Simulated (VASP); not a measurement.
Here is a VASP 6.6.1 calculation.

Contents of INCAR:

```
PREC = Accurate
ENCUT = 520
EDIFF = 1E-6
ISMEAR = 0
SIGMA = 0.1
LREAL = False
LASPH = True
NELM = 100
ALGO = Normal
ISIF = 2
LWAVE = False
LCHARG = False
GGA = PE
IVDW = 12
NBANDS = 25
```

KPOINTS

```
regular mesh
0
Gamma
  6 6 6
```

Contents of POSCAR:

```
AlTlTeO2
1.0
    1.8498694900      1.0680226500      7.5653821100
   -1.8498694900      1.0680226500      7.5653821100
    0.0000000000     -2.1360452900      7.5653821100
Al Tl Te O
1 1 1 2
Direct
    0.1864685700      0.1864685700      0.1864685700
    0.2719673700      0.2719673700      0.2719673700
    0.7803714700      0.7803714700      0.7803714700
    0.0000000000      0.0000000000      0.0000000000
    0.5439347500      0.5439347500      0.5439347500
```

Potentials or basis: VASP PAW PBE potentials, release 64 (Al, Tl_d, Te, O).

Launch:

```sh
$ cat potpaw_PBE.64/Al/POTCAR potpaw_PBE.64/Tl_d/POTCAR potpaw_PBE.64/Te/POTCAR potpaw_PBE.64/O/POTCAR > POTCAR
$ mpirun -np 1 vasp_std > vasp.out
```

(1) Estimate the pressure.

(2) What does it give for the largest force?

(3) Estimate the dispersion energy per atom.

(4) Predict the band gap on the k mesh.

Results:

(1) 12.9 GPa.

(2) 17.526 eV/Å.

(3) -0.273 eV.

(4) zero (bands 17 and 18 overlap by 0.89 eV).

Caveat: the stress differs along the axes, from -6 to 50 GPa; spin-orbit coupling is left out, which moves the levels of the heavy elements; forces of over 1 eV/Å act on the atoms, so gaps and moduli don't describe the material at rest.

The PBE+D3(BJ) single point behind this (5 atoms in its input) needed 8 min (wall time) on one MPI rank of virtual AMD Turin. The host was shared with other jobs.
